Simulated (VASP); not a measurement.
# KCl (I4/mmm) in VASP: single point with HSE06

Aim: the single point of KCl with HSE06.

All numbers are computed with VASP 6.6.1; they aren't measurements. Logs are shortened: lines on timing, memory, paths and dates and some standing lists are left out, and cuts for length are marked.

### 1 The cell of the first run

Symmetry: I4/mmm, No. 139, tetragonal system. The conventional cell has a = 4.447 Å, b = 4.447 Å, c = 6.132 Å, α = 90.00°, β = 90.00°, γ = 90.00°. Within 4.0 Å of K (site symmetry 4/mmm) lie 6 Cl at 3.07 to 3.14 Å. Within 4.0 Å of Cl (site symmetry 4/mmm) lie 6 K at 3.07 to 3.14 Å.

### 2 Single point, HSE06 (uniaxial z strain -2.5%)

Input file POSCAR:

```
KCl
1.0
    0.0000000000      3.1448483095      3.0662271018
    3.1448483095      0.0000000000      3.0662271018
    3.1448483095      3.1448483095      0.0000000000
K Cl
1 1
Direct
    0.0000000000      0.0000000000      0.0000000000
    0.5000000000      0.5000000000      0.5000000000
```

Input file INCAR.step1:

```
PREC = Accurate
ENCUT = 520
EDIFF = 1E-5
ISMEAR = 0
SIGMA = 0.01
LREAL = False
LASPH = True
NELM = 60
ALGO = Normal
ISIF = 2
LWAVE = True
LCHARG = False
GGA = PE
NBANDS = 15
KPAR = 4
```

Input file INCAR.step2:

```
PREC = Accurate
ENCUT = 520
EDIFF = 1E-6
ISMEAR = 0
SIGMA = 0.01
LREAL = False
LASPH = True
NELM = 60
ALGO = Normal
ISIF = 2
LWAVE = False
LCHARG = False
GGA = PE
LHFCALC = True
HFSCREEN = 0.2079
PRECFOCK = Normal
ISTART = 1
NBANDS = 15
KPAR = 4
```

Input file KPOINTS:

```
Automatic mesh
0
Gamma
  6 6 6
```

Potentials or basis: VASP PAW PBE potentials, release 64 (K_sv, Cl).

Started as:

```sh
cat potpaw_PBE.64/K_sv/POTCAR potpaw_PBE.64/Cl/POTCAR > POTCAR
cp INCAR.step1 INCAR
mpirun -np 4 vasp_std > vasp.out
cp INCAR.step2 INCAR
mpirun -np 4 vasp_std > vasp.out
```

OUTCAR:

```text
PREC = Accurate
   ENCUT = 520
   EDIFF = 1E-6
   ISMEAR = 0
   LREAL = False
   LASPH = True
   NELM = 60
   ISIF = 2
   GGA = PE
   LHFCALC = True
   HFSCREEN = 0.2079
   PRECFOCK = Normal
   ISTART = 1

 ion  position               nearest neighbor table
   1  0.000  0.000  0.000-   2 3.07   2 3.07   2 3.14   2 3.14   2 3.14   2 3.14
   2  0.500  0.500  0.500-   1 3.07   1 3.07   1 3.14   1 3.14   1 3.14   1 3.14

  LATTYP: Found a body centered tetragonal cell.
 ALAT       =     4.4474871309
 C/A-ratio  =     1.3788582233

  Lattice vectors:

 A1 = (   0.0000000000,  -3.1448483095,  -3.0662271018)
 A2 = (   0.0000000000,   3.1448483095,  -3.0662271018)
 A3 = (   3.1448483095,   0.0000000000,   3.0662271018)

Analysis of symmetry for initial positions (statically):
=====================================================================
 Subroutine PRICEL returns:
 Original cell was already a primitive cell.

 Routine SETGRP: Setting up the symmetry group for a
 body centered tetragonal supercell.

 Subroutine GETGRP returns: Found 16 space group operations
 (whereof 16 operations were pure point group operations)
 out of a pool of 16 trial point group operations.

The static configuration has the point symmetry D_4h.

Analysis of symmetry for dynamics (positions and initial velocities):
=====================================================================
 Subroutine PRICEL returns:
 Original cell was already a primitive cell.

 Routine SETGRP: Setting up the symmetry group for a
 body centered tetragonal supercell.

 Subroutine GETGRP returns: Found 16 space group operations
 (whereof 16 operations were pure point group operations)
 out of a pool of 16 trial point group operations.

The dynamic configuration has the point symmetry D_4h.

 Subroutine INISYM returns: Found 16 space group operations
 (whereof 16 operations are pure point group operations),
 and found     1 'primitive' translations

----------------------------------------------------------------------------------------

                                     Primitive cell

  volume of cell :      60.6504

  direct lattice vectors                    reciprocal lattice vectors
     0.000000000  3.144848309  3.066227102    -0.158990180  0.158990180  0.163066852
     3.144848309  0.000000000  3.066227102     0.158990180 -0.158990180  0.163066852
     3.144848309  3.144848309  0.000000000     0.158990180  0.158990180 -0.163066852

  length of vectors
     4.392245386  4.392245386  4.447487131     0.277752683  0.277752683  0.277752683

  position of ions in fractional coordinates (direct lattice)
     0.000000000  0.000000000  0.000000000
     0.500000000  0.500000000  0.500000000

  ion indices of the primitive-cell ions
   primitive index   ion index
                 1           1
                 2           2

----------------------------------------------------------------------------------------

 KPOINTS: Automatic mesh

Automatic generation of k-mesh.
 Grid dimensions read from file:
 generate k-points for:    6    6    6

 Generating k-lattice:

  Cartesian coordinates                     Fractional coordinates (reciprocal lattice)
    -0.026498363  0.026498363  0.027177809     0.166666667  0.000000000  0.000000000
     0.026498363 -0.026498363  0.027177809     0.000000000  0.166666667  0.000000000
     0.026498363  0.026498363 -0.027177809    -0.000000000 -0.000000000  0.166666667

  Length of vectors
     0.046292114  0.046292114  0.046292114

  Shift w.r.t. Gamma in fractional coordinates (k-lattice)
     0.000000000  0.000000000  0.000000000

 Subroutine IBZKPT returns following result:
 ===========================================

 Found     30 irreducible k-points:

 Following reciprocal coordinates:
            Coordinates               Weight
  0.000000  0.000000  0.000000      1.000000
  0.166667  0.000000  0.000000      8.000000
  0.333333  0.000000  0.000000      8.000000
  0.500000 -0.000000  0.000000      4.000000
  0.166667  0.166667  0.000000      2.000000
  0.333333  0.166667  0.000000      8.000000
[... 16 lines left out ...]
  0.333333  0.000000  0.333333      4.000000
  0.500000 -0.000000  0.333333     16.000000
 [... further k-points ...]
   k-points           NKPTS =     30   k-points in BZ     NKDIM =    216   number of bands    NBANDS=     15
   number of dos      NEDOS =    301   number of ions     NIONS =      2
   total plane-waves  NPLWV =  46656
   dimension x,y,z NGX =    36 NGY =   36 NGZ =   36
   dimension x,y,z NGXF=    72 NGYF=   72 NGZF=   72
   ions per type =               1   1
   NGX,Y,Z   is equivalent  to a cutoff of  13.63, 13.63, 13.46 a.u.
   NGXF,Y,Z  is equivalent  to a cutoff of  27.25, 27.25, 26.91 a.u.
 SYSTEM =  unknown system
   PREC   = accura    normal or accurate (medium, high low for compatibility)
   ISTART =      1    job   : 0-new  1-cont  2-samecut
   ICHARG =      0    charge: 1-file 2-atom 10-const
   ISPIN  =      1    spin polarized calculation?
   LNONCOLLINEAR =      F non collinear calculations
   LSORBIT =      F    spin-orbit coupling
   LASPH  =      T    aspherical Exc in radial PAW
   ENCUT  =  520.0 eV  38.22 Ry    6.18 a.u.   8.17  8.17  8.27*2*pi/ulx,y,z
   NELM   =     60;   NELMIN=  2; NELMDL=  0     # of ELM steps
   EDIFF  = 0.1E-05   stopping-criterion for ELM
   LREAL  =      F    real-space projection
   EDIFFG = 0.1E-04   stopping-criterion for IOM
   NSW    =      0    number of steps for IOM
   IBRION =     -1    ionic relax: 0-MD 1-quasi-New 2-CG
   NFREE  =      0    steps in history (QN), initial steepest desc. (CG)
   ISIF   =      2    stress and relaxation
   ISYM   =      3    0-nonsym 1-usesym 2-fastsym
   POTIM  = 0.5000    time-step for ionic-motion
   TEBEG  =    0.0;   TEEND  =   0.0 temperature during run
   PSTRESS=    0.0 pullay stress
   NELECT =      16.0000    total number of electrons
   NUPDOWN=      -1.0000    fix difference up-down
   EMIN   =  10.00;   EMAX   =-10.00  energy-range for DOS
   EFERMI =   0.00;   METHOD = LEGACY
   ISMEAR =     0;   SIGMA  =   0.01  broadening in eV -4-tet -1-fermi 0-gaus
   EFERMI_NEDOS =   21; number of points for ismear=-14 and -15
   IALGO  =     38    algorithm
   IMIX   =      1    mixing-type and parameters
     AMIX     =   0.40;   BMIX     =  1.00
     AMIX_MAG =   1.60;   BMIX_MAG =  1.00
  volume/ion in A,a.u.               =      30.33       204.64
  Fermi-wavevector in a.u.,A,eV,Ry     =   1.049954  1.984125 14.999107  1.102403
  Thomas-Fermi vector in A             =   2.184938
   LORBIT       =      0    0 simple, 1 ext, 2 COOP (PROOUT), +10 PAW based schemes
   GGA     = PE    functional components
   LHFCALC =     T    Hartree Fock is set to
   PRECFOCK=normal    Normal, Fast or Accurate (Low or Medium for compatibility)
   ENCUT4O =  -1.0   cutoff for four orbital integrals eV
   NKREDX  =     1    reduce k-point grid by
   NKREDY  =     1    reduce k-point grid by
   NKREDZ  =     1    reduce k-point grid by
   AEXX    =    0.2500 exact exchange contribution
   HFSCREEN=    0.2079 screening length (either q_TF or 0.3 A-1)
   HFSCREENC=   0.2079 screening length for correlation (either q_TF or 0.3 A-1)
   ENCUTFOCK=  -1.0 apply spherical cutoff to Coloumb kernel
   IVDW    =     0    specifies the selected vdW correction
   LEPSILON=     F    determine dielectric tensor
   LRPA    =     F    only Hartree local field effects (RPA)
 non-spin polarized calculation
 Gauss-broadening in eV      SIGMA  =   0.01
  energy-cutoff  :      520.00
  volume of cell :       60.65
 maximum number of plane-waves:      1656
 NGX is ok and might be reduce to    36

 number of electron      16.0000002 magnetization

 Free energy of the ion-electron system (eV)
  ---------------------------------------------------
  ext. energy  EPLUGINS =         0.00000000
  ---------------------------------------------------
  free energy    TOTEN  =        -7.85351241 eV

  energy without entropy =       -7.85351241  energy(sigma->0) =       -7.85351241

 E-fermi :  -2.5842     XC(G=0):  -6.3964

 val. band max:       -2.7108109648   @ k =   0.0000   0.0000   0.0000
 cond. band min:       3.8695396429   @ k =   0.0000   0.0000   0.0000
 fundamental gap:      6.5803506077
 Fermi energy:        -2.5841501330

 k-point     1 :       0.0000    0.0000    0.0000
  band No.  band energies     occupation
      1     -31.9177      2.00000
      2     -16.0213      2.00000
      3     -14.0301      2.00000
      4     -14.0258      2.00000
      5     -14.0258      2.00000
      6      -2.7298      2.00000
      7      -2.7298      2.00000
      8      -2.7108      2.00000
      9       3.8695      0.00000
     10       7.1554      0.00000
     11       7.1554      0.00000
     12       7.3234      0.00000
     13       8.1610      0.00000
     14       8.3071      0.00000
     15      11.6333      0.00000

 k-point     2 :       0.1667    0.0000    0.0000
  band No.  band energies     occupation
      1     -31.9145      2.00000
      2     -16.0671      2.00000
      3     -14.0291      2.00000
      4     -14.0288      2.00000
      5     -13.9627      2.00000
      6      -3.0574      2.00000
      7      -2.8225      2.00000
      8      -2.8136      2.00000
      9       4.5306      0.00000
     10       6.9894      0.00000
     11       7.5377      0.00000
     12       7.6405      0.00000
     13       8.5623      0.00000
     14       8.7242      0.00000
     15      12.7457      0.00000
[... 365 lines left out ...]
      3     -14.0802      2.00000
      4     -14.0676      2.00000
      5     -14.0382      2.00000
      6      -3.4933      2.00000
      7      -2.9138      2.00000
      8      -2.9086      2.00000
      9       5.5174      0.00000
     10       6.1862      0.00000
     11       9.0256      0.00000
     12       9.4950      0.00000
     13       9.8401      0.00000
     14       9.9172      0.00000
     15      11.0022      0.00000

 k-point    24 :       0.5000   -0.0000    0.3333
  band No.  band energies     occupation
      1     -31.9025      2.00000
      2     -15.9851      2.00000
      3     -14.1383      2.00000
      4     -14.0747      2.00000
      5     -14.0165      2.00000
      6      -3.4629      2.00000
      7      -3.1104      2.00000
      8      -2.9900      2.00000
      9       5.6423      0.00000
     10       7.2315      0.00000
     11       8.7466      0.00000
     12       9.5910      0.00000
     13       9.7563      0.00000
     14      10.6165      0.00000
     15      11.0893      0.00000

 [... further k-points ...]

------------------------ aborting loop because EDIFF is reached ----------------------------------------

  FORCE on cell =-STRESS in cart. coord.  units (eV):
  Direction    XX          YY          ZZ          XY          YZ          ZX
  --------------------------------------------------------------------------------------
  -------------------------------------------------------------------------------------
  Total        0.2642648      0.2642648      0.7065891      0.0000000     -0.0000000      0.0000000
  in kB        6.9809777      6.9809777     18.6656788      0.0000000     -0.0000000      0.0000000
  external PRESSURE =      10.8758781 kB  Pullay stress =       0.0000000 kB

 VOLUME and BASIS-vectors are now :
 -----------------------------------------------------------------------------
  energy-cutoff  :      520.00
  volume of cell :       60.65
      direct lattice vectors                 reciprocal lattice vectors
     0.000000000  3.144848309  3.066227102    -0.158990180  0.158990180  0.163066852
     3.144848309  0.000000000  3.066227102     0.158990180 -0.158990180  0.163066852
     3.144848309  3.144848309  0.000000000     0.158990180  0.158990180 -0.163066852

 POSITION                                       TOTAL-FORCE (eV/Angst)
 -----------------------------------------------------------------------------------
      0.00000      0.00000      0.00000         0.000000     -0.000000     -0.000000
      3.14485      3.14485      3.06623        -0.000000      0.000000      0.000000
 -----------------------------------------------------------------------------------
    total drift:                                0.000000      0.000000     -0.000000

  FREE ENERGIE OF THE ION-ELECTRON SYSTEM (eV)
  ---------------------------------------------------
  free  energy   TOTEN  =        -7.8535124088 eV

  energy  without entropy=       -7.8535124088  energy(sigma->0) =       -7.85351241
```

Wall time 36 min (4 MPI ranks of AMD EPYC 7R43 (Zen 3), shared host); peak memory 0.31 GiB.

Results:

```yaml
Free_energy: -7.8535 eV
Pressure: 1.1 GPa
Band_gap_on_the_k_mesh: 6.58 eV
```

Stress tensor (GPa, compression positive):
```
0.70 0.00 0.00
0.00 0.70 0.00
0.00 0.00 1.87
```

Levels at points of the mesh, in eV from the valence-band top:
```tsv
k point	band 4	band 5	band 6	band 7	band 8	band 9	band 10	band 11	band 12	band 13
(0.00, 0.00, 0.00)	-11.32	-11.32	-0.02	-0.02	0.00	6.58	9.87	9.87	10.03	10.87
(0.50, 0.00, 0.00)	-11.32	-11.07	-1.16	-0.37	-0.37	8.97	10.20	12.38	12.42	12.88
(0.50, 0.50, 0.00)	-11.38	-11.38	-0.70	-0.28	-0.28	7.83	9.96	11.75	12.11	12.55
(0.50, 0.00, 0.50)	-11.39	-11.37	-0.75	-0.25	-0.25	7.88	9.93	11.60	12.05	12.52
```

Caveat: the cell differs from its parent crystal (uniaxial z strain -2.5%); the PAW data sets were made with another functional, which shifts forces and pressure a little.
